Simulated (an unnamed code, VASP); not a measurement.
BaGaGeH: VASP beside the unnamed code

```
Ba Ga Ge H
1.0
     4.37580    0.00000    0.00000
    -2.18790    3.78955    0.00000
     0.00000    0.00000    5.26870
Ba Ga Ge H
1 1 1 1
Cartesian
  0.0000 2.5264 0.0000
  0.0000 0.0000 2.9009
  2.1879 1.2632 2.3514
  0.0000 0.0000 4.6523
```

Alike in both runs: task single point; functional PBEsol; k mesh 8 × 8 × 6; occupations fermi-dirac, width 0.02 eV; no spin polarisation.

|  | VASP | unnamed code |
| --- | --- | --- |
| version | VASP 6.6.1 | unnamed code |
| potentials or method | VASP PAW PBE potentials, release 64 (Ba_sv, Ga_d, Ge_d, H), cutoff 500 eV | all-electron LAPW, scalar-relativistic |

VASP gave:

| Quantity | Value |
| --- | --- |
| pressure (GPa) | -2.4 |
| rms of the force components (eV/Å) | 0.021 |

What did the unnamed code give for the same quantities?

Pressure (GPa): -2.7; rms of the force components (eV/Å): 0.009.

VASP's potentials were made for PBE, not for PBEsol. Atom by atom the forces differ by 0.012 eV/Å (rms over components). The unnamed code ran all-electron here, and VASP with PAW potentials.

Neither program's run includes spin-orbit coupling.

Time and hardware:

|  | VASP | unnamed code |
| --- | --- | --- |
| wall time | not given | 175 s |
| run on | 1 core | 1 thread |
| processor | AMD EPYC 7R43 (Zen 3) | Arm Neoverse V2 |
| launch command | `mpirun -np 1 vasp_std > vasp.out` | `dft run input.yaml --threads 1 --pin off --max-ram 4096MiB --backend cpu --events-out ev --progress --plain --runs-dir out` |

Each run was timed once on a host shared with other jobs, which can slow it. A run may also have computed things that aren't shown. The unnamed code was a development build. These times show the scale of the cost.
